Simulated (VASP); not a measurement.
Set up this calculation in VASP 6.6.1, as the native input.

* Task: single point
* Functional: PBE
* Potentials or basis: VASP PAW PBE potentials, release 64 (Sn_d, Te, S)
* Cutoff: 500 eV
* k mesh: 3 × 3 × 2
* Occupations: gaussian, width 0.15 eV
* Spin: no spin polarisation
* Dipole correction: no
* Further INCAR settings: ALGO = Normal; EDIFF = 1e-06; NBANDS = 31

The structure of SnTeS4 lies in POSCAR:

```
SnTeS4
1.0
    2.7473205246     -5.1702749404      0.0000000000
    2.7473205246      5.1702749404      0.0000000000
    0.0000000000      0.0000000000      5.7321484639
Sn Te S
1 1 4
Direct
    0.0000000000      0.0000000000      0.0000000000
    0.5000000000      0.5000000000      0.5000000000
    0.6005406486      0.3994593514      0.0000000000
    0.1017305823      0.8982694177      0.5000000000
    0.8982694177      0.1017305823      0.5000000000
    0.3994593514      0.6005406486      0.0000000000
```

The cell was generated, and may not be a known phase.

The input as run:

INCAR

```
SYSTEM = SnTeS4
PREC     = Accurate       ! precision mode
ENCUT    = 500            ! plane-wave cutoff, eV
EDIFF    = 1E-6           ! SCF threshold, eV
ISMEAR   = 0              ! smearing method
SIGMA    = 0.15           ! smearing width, eV
LREAL    = .False.        ! projectors in reciprocal space
LASPH    = .True.         ! aspherical terms in the spheres
NELM     = 120            ! most SCF steps
ALGO     = Normal         ! electronic algorithm
ISIF     = 2              ! what is computed and relaxed
LWAVE    = .False.        ! write WAVECAR
LCHARG   = .True.         ! write CHGCAR
GGA      = PE             ! functional
LELF     = .True.         ! ELF
LVHAR    = .True.       
NBANDS   = 31             ! bands
GGA_COMPAT= .False.
```

KPOINTS

```
Automatic mesh
0
Gamma
  3 3 2
  0 0 0
```

Potentials or basis: VASP PAW PBE potentials, release 64 (Sn_d, Te, S).

Run with:

```sh
$ cat potpaw_PBE.64/Sn_d/POTCAR potpaw_PBE.64/Te/POTCAR potpaw_PBE.64/S/POTCAR > POTCAR
$ mpirun -np 1 vasp_std > vasp.out
```

Results of the run:

| Item | Value |
| --- | --- |
| Pressure | -0.1 GPa |
| Largest force | 0.078 eV/Å |
| Band gap on the k mesh | zero (bands 22 and 23 overlap by 0.30 eV) |

Caveat: the k points lie up to 0.55 Å⁻¹ apart; semilocal functionals underestimate gaps, and a narrow one can read as zero; spin-orbit coupling is left out, which moves the levels of the heavy elements.

Run time: 50 s on 1 thread of Intel(R) Xeon(R) Processor (Emerald Rapids), on a shared host, peak memory 0.31 GiB.
